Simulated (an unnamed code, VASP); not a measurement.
# Two plane-wave programs on YW3

```
Y W
1.0
     4.22053    0.00000    0.00000
     0.00000    4.22053    0.00000
     0.00000    0.00000    4.22053
Y W
1 3
Cartesian
  0.0000 0.0000 0.0000
  0.0000 2.1103 2.1103
  2.1103 0.0000 2.1103
  2.1103 2.1103 0.0000
```

Alike in both runs: functional PBE; k mesh 12 × 12 × 12; occupations gaussian, width 0.1 eV; no spin polarisation.

The unnamed code relaxed the structure, and its values are those at the end. VASP's run is a single point on that final structure, the one shown.

```csv
,VASP,unnamed code
version,VASP 6.6.1,unnamed code
potentials or method,"VASP PAW PBE potentials, release 64 (Y_sv, W_sv)","scalar-relativistic, plane waves, PAW"
plane-wave cutoff (eV),520,420
valence electrons in the cell,53,53
```

|  | VASP | unnamed code | unnamed code less VASP |
| --- | --- | --- | --- |
| gap on the k mesh at the Fermi level (eV) | none | none | - |
| pressure (GPa) | 0.0 | 0.0 | +0.03 |

A gap of «none» marks a metal or a gap that the smearing closes. With one functional, cell and mesh, what is left measures potentials, basis and numerics.

Spin-orbit coupling is off throughout.

Run times:

- unnamed code: 36 s of wall time on 1 thread of an Arm Neoverse V2, started by `dft run input.yaml --threads 1 --pin off --max-ram 2560MiB --backend cpu --events-out ev --progress --plain --runs-dir out`.

Each time is that of a single run on a shared host, so it is rough. The unnamed code's time covers its whole relaxation, of 4 steps. The unnamed code was a development build. These times show the scale of the cost.
